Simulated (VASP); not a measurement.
**Os: single point with LDA**

Os:

```xyz
1
Lattice="0.0000 1.9016 1.9016 1.9016 0.0000 1.9016 1.9016 1.9016 0.0000" Properties=species:S:1:pos:R:3 pbc="T T T"
Os    0.0000    0.0000    0.0000
```

This isn't the form of Os at room conditions, which is hcp.

| Property | Result |
| --- | --- |
| Program | VASP 6.6.1 |
| Task | single point |
| Functional | LDA |
| Potentials or basis | VASP PAW LDA potentials, release 64 (Os) |
| Cutoff | 600 eV |
| k mesh | 20 × 20 × 20 |
| Occupations | fermi-dirac, width 0.1 eV |
| Spin | no spin polarisation |
| Dipole correction | no |
| Further INCAR settings | ALGO = Normal; EDIFF = 1e-06; NBANDS = 10 |

```
Pressure               : 1.3 GPa
Band gap on the k mesh : zero (bands 4 and 5 overlap by 4.12 eV)
```

Levels at points of the mesh, in eV from the Fermi level:
| k point | band 1 | band 2 | band 3 | band 4 | band 5 | band 6 | band 7 | band 8 | band 9 |
| --- | --- | --- | --- | --- | --- | --- | --- | --- | --- |
| (0.00, 0.00, 0.00) | -10.92 | -3.12 | -3.12 | -3.12 | 0.03 | 0.03 | 14.29 | 20.17 | 20.17 |
| (0.50, 0.00, 0.00) | -7.85 | -3.28 | -3.28 | -0.13 | 2.51 | 2.51 | 9.24 | 13.83 | 20.56 |
| (0.50, 0.50, 0.00) | -7.78 | -7.07 | 2.48 | 2.49 | 3.22 | 3.22 | 12.44 | 12.44 | 12.60 |

It used 34 s of CPU time on 1 thread of Intel Xeon 8481C (shared host).

Caveat: spin-orbit coupling is left out, which moves the levels of the heavy elements.
